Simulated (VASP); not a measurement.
# GaBi2Sb3S (P-6m2) in VASP: single point with PBE

Aim: the single point of GaBi2Sb3S with PBE.

All numbers are computed with VASP 6.6.1; they aren't measurements. Logs are shortened: lines on timing, memory, paths and dates and some standing lists are left out, and cuts for length are marked.

## Step 1: The cell of the first run

The structure is hexagonal, space group P-6m2 (No. 187). The conventional cell has a = 5.433 Å, b = 5.433 Å, c = 10.669 Å, α = 90.00°, β = 90.00°, γ = 120.00°. Ga (site symmetry -6m2) has 3 Bi at 3.14 Å within 4.1 Å. Within 3.2 Å of Sb (site symmetry 3m) lie 1 S at 2.45 Å and 1 Bi at 2.89 Å. Within 4.1 Å of Sb (site symmetry -6m2) lie 3 Bi at 3.14 Å and 3 S at 3.14 Å and 6 Sb at 3.98 Å. Within 3.8 Å of Bi (site symmetry -6m2) lie 2 Sb at 2.89 Å and 3 Ga at 3.14 Å. Bi (site symmetry -6m2) has 3 S at 3.14 Å and 9 Sb at 3.14 to 3.98 Å within 4.1 Å. S (site symmetry -6m2) has 5 Sb at 2.45 to 3.14 Å and 3 Bi at 3.14 Å within 3.2 Å.

The cell was generated, and may not be a known phase.

## Step 2: Single point, PBE

INCAR reads:

```
SYSTEM = GaBi2Sb3S
PREC = Accurate
ENCUT = 500
EDIFF = 1E-6
ISMEAR = 0
SIGMA = 0.15
LREAL = .False.
LASPH = .True.
NELM = 120
ALGO = Normal
ISIF = 2
LWAVE = .False.
LCHARG = .False.
GGA = PE
NBANDS = 41
GGA_COMPAT = .False.
```

KPOINTS reads:

```
regular mesh
0
Gamma
  3 3 2
  0 0 0
```

POSCAR reads:

```
GaBi2Sb3S
1.0
    5.4334401535      0.0000000000      0.0000000000
   -2.7167200768      4.7054972029      0.0000000000
    0.0000000000      0.0000000000     10.6693662317
Ga Sb Bi S
1 3 2 1
Direct
    0.0000000000      0.0000000000      0.0000000000
    0.3333333333      0.6666666667      0.7292974537
    0.3333333333      0.6666666667      0.2707025463
    0.0000000000      0.0000000000      0.5000000000
    0.3333333333      0.6666666667      0.0000000000
    0.6666666667      0.3333333333      0.5000000000
    0.3333333333      0.6666666667      0.5000000000
```

Potentials or basis: VASP PAW PBE potentials, release 64 (Ga_d, Sb, Bi_d, S).

On the command line:

```
cat potpaw_PBE.64/Ga_d/POTCAR potpaw_PBE.64/Sb/POTCAR potpaw_PBE.64/Bi_d/POTCAR potpaw_PBE.64/S/POTCAR > POTCAR
mpirun -np 1 vasp_std > vasp.out
```

OUTCAR:

```text
SYSTEM = GaBi2Sb3S
   PREC = Accurate
   ENCUT = 500
   EDIFF = 1E-6
   ISMEAR = 0
   LREAL = .False.
   LASPH = .True.
   NELM = 120
   ISIF = 2
   GGA = PE

 ion  position               nearest neighbor table
   1  0.000  0.000  0.000-   5 3.14   5 3.14   5 3.14
   2  0.333  0.667  0.729-   7 2.45   5 2.89
   3  0.333  0.667  0.271-   7 2.45   5 2.89
   4  0.000  0.000  0.500-   6 3.14   7 3.14   6 3.14   7 3.14   6 3.14   7 3.14
   5  0.333  0.667  0.000-   2 2.89   3 2.89   1 3.14   1 3.14   1 3.14
   6  0.667  0.333  0.500-   7 3.14   7 3.14   4 3.14   4 3.14   4 3.14   7 3.14
   7  0.333  0.667  0.500-   2 2.45   3 2.45   6 3.14   6 3.14   4 3.14   4 3.14   4 3.14   6 3.14

  LATTYP: Found a hexagonal cell.
 ALAT       =     5.4334401535
 C/A-ratio  =     1.9636484309

  Lattice vectors:

 A1 = (   5.4334401535,   0.0000000000,   0.0000000000)
 A2 = (  -2.7167200768,   4.7054972029,   0.0000000000)
 A3 = (   0.0000000000,   0.0000000000,  10.6693662317)

Analysis of symmetry for initial positions (statically):
=====================================================================
 Subroutine PRICEL returns:
 Original cell was already a primitive cell.

 Routine SETGRP: Setting up the symmetry group for a
 hexagonal supercell.

 Subroutine GETGRP returns: Found 12 space group operations
 (whereof 12 operations were pure point group operations)
 out of a pool of 24 trial point group operations.

The static configuration has the point symmetry D_3h.

Analysis of symmetry for dynamics (positions and initial velocities):
=====================================================================
 Subroutine PRICEL returns:
 Original cell was already a primitive cell.

 Routine SETGRP: Setting up the symmetry group for a
 hexagonal supercell.

 Subroutine GETGRP returns: Found 12 space group operations
 (whereof 12 operations were pure point group operations)
 out of a pool of 24 trial point group operations.

The dynamic configuration has the point symmetry D_3h.

 Subroutine INISYM returns: Found 12 space group operations
 (whereof 12 operations are pure point group operations),
 and found     1 'primitive' translations

----------------------------------------------------------------------------------------

                                     Primitive cell

  volume of cell :     272.7841

  direct lattice vectors                    reciprocal lattice vectors
     5.433440154  0.000000000  0.000000000     0.184045461  0.106258697  0.000000000
    -2.716720077  4.705497203  0.000000000     0.000000000  0.212517393  0.000000000
     0.000000000  0.000000000 10.669366232     0.000000000  0.000000000  0.093726279

  length of vectors
     5.433440154  5.433440154 10.669366232     0.212517393  0.212517393  0.093726279

  position of ions in fractional coordinates (direct lattice)
     0.000000000  0.000000000  0.000000000
     0.333333333  0.666666667  0.729297454
     0.333333333  0.666666667  0.270702546
     0.000000000  0.000000000  0.500000000
     0.333333333  0.666666667  0.000000000
     0.666666667  0.333333333  0.500000000
     0.333333333  0.666666667  0.500000000

  ion indices of the primitive-cell ions
   primitive index   ion index
                 1           1
                 2           2
                 3           3
                 4           4
                 5           5
                 6           6
                 7           7

----------------------------------------------------------------------------------------

 KPOINTS: regular mesh

Automatic generation of k-mesh.
 Grid dimensions read from file:
 generate k-points for:    3    3    2

 Generating k-lattice:

  Cartesian coordinates                     Fractional coordinates (reciprocal lattice)
     0.061348487  0.035419566  0.000000000     0.333333333  0.000000000  0.000000000
     0.000000000  0.070839131  0.000000000     0.000000000  0.333333333  0.000000000
     0.000000000  0.000000000  0.046863140     0.000000000  0.000000000  0.500000000

  Length of vectors
     0.070839131  0.070839131  0.046863140

  Shift w.r.t. Gamma in fractional coordinates (k-lattice)
     0.000000000  0.000000000  0.000000000

 Subroutine IBZKPT returns following result:
 ===========================================

 Found      6 irreducible k-points:

 Following reciprocal coordinates:
            Coordinates               Weight
  0.000000  0.000000  0.000000      1.000000
  0.333333 -0.000000  0.000000      6.000000
  0.333333  0.333333  0.000000      2.000000
  0.000000  0.000000  0.500000      1.000000
  0.333333 -0.000000  0.500000      6.000000
  0.333333  0.333333  0.500000      2.000000
   k-points           NKPTS =      6   k-points in BZ     NKDIM =      6   number of bands    NBANDS=     41
   number of dos      NEDOS =    301   number of ions     NIONS =      7
   total plane-waves  NPLWV = 128000
   dimension x,y,z NGX =    40 NGY =   40 NGZ =   80
   dimension x,y,z NGXF=    80 NGYF=   80 NGZF=  160
   ions per type =               1   3   2   1
   NGX,Y,Z   is equivalent  to a cutoff of  12.24, 12.24, 12.47 a.u.
   NGXF,Y,Z  is equivalent  to a cutoff of  24.48, 24.48, 24.93 a.u.
 SYSTEM =  GaBi2Sb3S
   PREC   = accura    normal or accurate (medium, high low for compatibility)
   ISTART =      0    job   : 0-new  1-cont  2-samecut
   ICHARG =      2    charge: 1-file 2-atom 10-const
   ISPIN  =      1    spin polarized calculation?
   LNONCOLLINEAR =      F non collinear calculations
   LSORBIT =      F    spin-orbit coupling
   LASPH  =      T    aspherical Exc in radial PAW
   ENCUT  =  500.0 eV  36.75 Ry    6.06 a.u.   9.91  9.91 19.45*2*pi/ulx,y,z
   NELM   =    120;   NELMIN=  2; NELMDL= -5     # of ELM steps
   EDIFF  = 0.1E-05   stopping-criterion for ELM
   LREAL  =      F    real-space projection
   EDIFFG = 0.1E-04   stopping-criterion for IOM
   NSW    =      0    number of steps for IOM
   IBRION =     -1    ionic relax: 0-MD 1-quasi-New 2-CG
   NFREE  =      0    steps in history (QN), initial steepest desc. (CG)
   ISIF   =      2    stress and relaxation
   ISYM   =      2    0-nonsym 1-usesym 2-fastsym
   POTIM  = 0.5000    time-step for ionic-motion
   TEBEG  =    0.0;   TEEND  =   0.0 temperature during run
   PSTRESS=    0.0 pullay stress
   NELECT =      64.0000    total number of electrons
   NUPDOWN=      -1.0000    fix difference up-down
   EMIN   =  10.00;   EMAX   =-10.00  energy-range for DOS
   EFERMI =   0.00;   METHOD = LEGACY
   ISMEAR =     0;   SIGMA  =   0.15  broadening in eV -4-tet -1-fermi 0-gaus
   EFERMI_NEDOS =   21; number of points for ismear=-14 and -15
   IALGO  =     38    algorithm
   IMIX   =      4    mixing-type and parameters
     AMIX     =   0.40;   BMIX     =  1.00
     AMIX_MAG =   1.60;   BMIX_MAG =  1.00
  volume/ion in A,a.u.               =      38.97       262.98
  Fermi-wavevector in a.u.,A,eV,Ry     =   1.009706  1.908069 13.871237  1.019507
  Thomas-Fermi vector in A             =   2.142651
   LORBIT       =      0    0 simple, 1 ext, 2 COOP (PROOUT), +10 PAW based schemes
   GGA     = PE    functional components
   LHFCALC =     F    Hartree Fock is set to
   AEXX    =    0.0000 exact exchange contribution
   IVDW    =     0    specifies the selected vdW correction
   LEPSILON=     F    determine dielectric tensor
   LRPA    =     F    only Hartree local field effects (RPA)
 non-spin polarized calculation
 Gauss-broadening in eV      SIGMA  =   0.15
  energy-cutoff  :      500.00
  volume of cell :      272.78
 maximum number of plane-waves:      6954
 NGX is ok and might be reduce to    40

 number of electron      64.0000012 magnetization

 Free energy of the ion-electron system (eV)
  ---------------------------------------------------
  ext. energy  EPLUGINS =         0.00000000
  ---------------------------------------------------
  free energy    TOTEN  =       -22.38153076 eV

  energy without entropy =      -22.26441185  energy(sigma->0) =      -22.32297131

 E-fermi :   3.6165     XC(G=0):  -8.1341

 val. band max:        3.5934798416   @ k =   0.3333  -0.0000   0.5000
 cond. band min:       3.6605112438   @ k =   0.0000   0.0000   0.5000
 fundamental gap:      0.0670314022
 Fermi energy:         3.6164935997

 k-point     1 :       0.0000    0.0000    0.0000
  band No.  band energies     occupation
      1     -19.4725      2.00000
      2     -19.3706      2.00000
      3     -19.3706      2.00000
      4     -19.3321      2.00000
      5     -19.3119      2.00000
      6     -19.3119      2.00000
[... 33 lines left out ...]
     40       6.1371      0.00000
     41       7.4556      0.00000

 k-point     2 :       0.3333   -0.0000    0.0000
  band No.  band energies     occupation
      1     -19.4720      2.00000
      2     -19.3708      2.00000
      3     -19.3707      2.00000
      4     -19.3302      2.00000
      5     -19.3123      2.00000
      6     -19.3119      2.00000
[... 33 lines left out ...]
     40       6.4721      0.00000
     41       6.8715      0.00000

 k-point     3 :       0.3333    0.3333    0.0000
  band No.  band energies     occupation
      1     -19.4718      2.00000
      2     -19.3708      2.00000
      3     -19.3708      2.00000
      4     -19.3292      2.00000
      5     -19.3123      2.00000
      6     -19.3122      2.00000
[... 33 lines left out ...]
     40       5.9890      0.00000
     41       8.2641      0.00000

 k-point     4 :       0.0000    0.0000    0.5000
  band No.  band energies     occupation
      1     -19.4725      2.00000
      2     -19.3706      2.00000
      3     -19.3706      2.00000
      4     -19.3321      2.00000
      5     -19.3119      2.00000
      6     -19.3119      2.00000
[... 33 lines left out ...]
     40       8.1910      0.00000
     41       8.2171      0.00000

 k-point     5 :       0.3333   -0.0000    0.5000
  band No.  band energies     occupation
      1     -19.4720      2.00000
      2     -19.3708      2.00000
      3     -19.3707      2.00000
      4     -19.3302      2.00000
      5     -19.3123      2.00000
      6     -19.3119      2.00000
[... 33 lines left out ...]
     40       6.8657      0.00000
     41       7.6003      0.00000

 k-point     6 :       0.3333    0.3333    0.5000
  band No.  band energies     occupation
      1     -19.4718      2.00000
      2     -19.3708      2.00000
      3     -19.3708      2.00000
      4     -19.3292      2.00000
      5     -19.3123      2.00000
      6     -19.3123      2.00000
[... 33 lines left out ...]
     40       8.0558      0.00000
     41       8.2350      0.00000

------------------------ aborting loop because EDIFF is reached ----------------------------------------

  FORCE on cell =-STRESS in cart. coord.  units (eV):
  Direction    XX          YY          ZZ          XY          YZ          ZX
  --------------------------------------------------------------------------------------
  -------------------------------------------------------------------------------------
  Total       -0.0456021     -0.0456021      0.1146213      0.0000000      0.0000000     -0.0000000
  in kB       -0.2678404     -0.2678404      0.6732197      0.0000000      0.0000000     -0.0000000
  external PRESSURE =       0.0458463 kB  Pullay stress =       0.0000000 kB

 VOLUME and BASIS-vectors are now :
 -----------------------------------------------------------------------------
  energy-cutoff  :      500.00
  volume of cell :      272.78
      direct lattice vectors                 reciprocal lattice vectors
     5.433440154  0.000000000  0.000000000     0.184045461  0.106258697  0.000000000
    -2.716720077  4.705497203  0.000000000     0.000000000  0.212517393  0.000000000
     0.000000000  0.000000000 10.669366232     0.000000000  0.000000000  0.093726279

 POSITION                                       TOTAL-FORCE (eV/Angst)
 -----------------------------------------------------------------------------------
      0.00000      0.00000      0.00000         0.000000      0.000000      0.000000
     -0.00000      3.13700      7.78114        -0.000000     -0.000000      0.019217
     -0.00000      3.13700      2.88822        -0.000000      0.000000     -0.019217
      0.00000      0.00000      5.33468         0.000000     -0.000000      0.000000
     -0.00000      3.13700      0.00000         0.000000      0.000000      0.000000
      2.71672      1.56850      5.33468        -0.000000      0.000000      0.000000
     -0.00000      3.13700      5.33468        -0.000000      0.000000      0.000000
 -----------------------------------------------------------------------------------
    total drift:                               -0.000000      0.000000      0.000000

  FREE ENERGIE OF THE ION-ELECTRON SYSTEM (eV)
  ---------------------------------------------------
  free  energy   TOTEN  =       -22.3815307581 eV

  energy  without entropy=      -22.2644118536  energy(sigma->0) =      -22.32297131
```

Wall time 1.9 min (1 thread of Intel Xeon (Emerald Rapids), shared host); peak memory 0.39 GiB.

Results:

```
Free energy            : -22.3815 eV
Pressure               : 0.0 GPa
Largest force          : 0.019 eV/Å
Band gap on the k mesh : zero (bands 32 and 33 overlap by 0.45 eV)
```

Forces in eV/Å, atoms in the order of the input:
```
Ga   0.000  0.000  0.000
Sb   0.000  0.000  0.019
Sb   0.000  0.000 -0.019
Sb   0.000  0.000  0.000
Bi   0.000  0.000  0.000
Bi   0.000  0.000  0.000
S    0.000  0.000  0.000
```

Levels at points of the mesh, in eV from the Fermi level:
```tsv
k point	band 29	band 30	band 31	band 32	band 33	band 34	band 35	band 36
(0.00, 0.00, 0.00)	-1.69	-1.62	-0.66	-0.66	0.22	0.88	0.88	1.10
(0.00, 0.00, 0.50)	-1.86	-1.86	-1.58	0.04	0.04	0.24	0.24	1.32
```

Caveat: the k points lie up to 0.45 Å⁻¹ apart; spin-orbit coupling is left out, which moves the levels of the heavy elements.

The gap in the log of VASP goes by the Fermi energy; the results here count the filled bands.